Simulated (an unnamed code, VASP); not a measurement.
# One calculation of Ga, two programs

The input INCAR:

```
PREC = Accurate
ENCUT = 500
EDIFF = 1E-7
ISMEAR = 0
SIGMA = 0.1
LREAL = F
LASPH = T
NELM = 120
ALGO = Normal
ISIF = 3
LWAVE = F
LCHARG = F
GGA = PE
IVDW = 12
IBRION = 2
NSW = 80
EDIFFG = -0.01
GGA_COMPAT = F
NELMIN = 4
```

KPOINTS

```
Automatic mesh
0
Gamma
  18 18 10
```

POSCAR

```
Ga
1.0
    2.9247710279      0.0000000000      0.0000000000
   -1.4623855139      2.5329260104      0.0000000000
    0.0000000000      0.0000000000      4.8559275244
Ga
2
Direct
    0.6666666667      0.3333333333      0.7500000000
    0.3333333333      0.6666666667      0.2500000000
```

Input for the unnamed code:

```yaml
crystal:
  lattice:
    - [2.9247710279, 0.0, 0.0]
    - [-1.4623855139, 2.5329260104, 0.0]
    - [0.0, 0.0, 4.8559275244]
  atoms:
    - { symbol: Ga, position: [0.6666666667, 0.3333333333, 0.75] }
    - { symbol: Ga, position: [0.3333333333, 0.6666666667, 0.25] }
basis:
  ecutwfc: 420
kpoints:
  mp_grid: { grid: [18, 18, 10] }
hamiltonian:
  xc: pbe
  dispersion: d3bj
scf:
  occupations: { method: gaussian, width: 0.1 }
output:
  forces: true
  stress: true
  eigenvalues: true
relax:
  adjacent_minimum: "off"
  f_tol: 0.01
  max_steps: 60
  cell: { stress_tol: 0.1 }
```

Alike in both runs: task relaxation of cell and atoms; functional PBE; dispersion D3(BJ); k mesh 18 × 18 × 10; occupations gaussian, width 0.1 eV; no spin polarisation.

|  | VASP | unnamed code |
| --- | --- | --- |
| version | VASP 6.6.1 | unnamed code |
| potentials or method | VASP PAW PBE potentials, release 64 (Ga_d) | scalar-relativistic, plane waves, PAW |
| plane-wave cutoff (eV) | 500 | 420 |
| valence electrons in the cell | 26 | 26 |

|  | VASP | unnamed code | unnamed code less VASP |
| --- | --- | --- | --- |
| gap on the k mesh at the Fermi level, each at its own relaxed structure (eV) | none | none | - |
| relaxed volume (Å³/atom) | 18.08 | 18.07 | -0.017 |
| relaxed length of the cell vector where the two differ most in proportion (Å) | 4.780 | 4.776 | -0.0041 |

A gap of «none» marks a metal or a gap that the smearing closes.

How long it took:

|  | unnamed code | VASP |
| --- | --- | --- |
| wall time | 30 s | not given |
| run on | 1 thread | 1 core |
| processor | Intel Xeon 6975P-C (Granite Rapids) | virtual AMD Turin |
| launch command | `dft run input.yaml --threads 1 --pin off --max-ram 2560MiB --backend cpu --events-out ev --progress --plain --runs-dir out` | `mpirun -np 1 vasp_std > vasp.out` |

Each run was timed once on a shared host, so it is rough. The unnamed code's time covers its whole relaxation, of 8 steps. The unnamed code was a development build. These times show the scale of the cost.
